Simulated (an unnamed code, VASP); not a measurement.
## Ca2I: VASP beside the unnamed code

```
Ca I
1.0
     0.00000    3.64487    3.64487
     3.64487    0.00000    3.64487
     3.64487    3.64487    0.00000
Ca I
2 1
Direct
  0.25000 0.25000 0.25000
  0.75000 0.75000 0.75000
  0.00000 0.00000 0.00000
```

Alike in both runs: task single point; functional PBE; k mesh 4 × 4 × 4; occupations gaussian, width 0.1 eV; no spin polarisation.

|  | VASP | unnamed code |
| --- | --- | --- |
| version | VASP 6.6.1 | unnamed code |
| potentials or method | VASP PAW PBE potentials, release 64 (Ca_sv, I) | scalar-relativistic, plane waves, PAW |
| plane-wave cutoff (eV) | 520 | 420 |
| valence electrons in the cell | 27 | 37 |

|  | VASP | unnamed code | unnamed code less VASP |
| --- | --- | --- | --- |
| gap on the k mesh at the Fermi level (eV) | none | none | - |
| pressure (GPa) | 4.6 | 4.5 | -0.06 |

A gap of «none» marks a metal or a gap that the smearing closes. VASP's potentials hold 27 valence electrons a cell and the unnamed code's 37, so a difference there can come from the potentials and not from the codes.

The k mesh is coarse, so the values compare programs but aren't converged. Neither program's run includes spin-orbit coupling.

Cost of the runs:

|  | VASP | unnamed code |
| --- | --- | --- |
| wall time | not given | 2 s |
| run on | 1 core | 1 thread |
| processor | Intel Xeon Platinum 8488C (Sapphire Rapids) | Intel Xeon Platinum 8259CL (Skylake/Cascade Lake) |
| launch command | `mpirun -np 1 vasp_std > vasp.out` | `dft run input.yaml --threads 1 --pin off --max-ram 2560MiB --backend cpu --events-out ev --progress --plain --runs-dir out` |

Each time is that of a single run on a shared host, so it is rough. A time includes anything else that the run computed. The unnamed code was a development build.
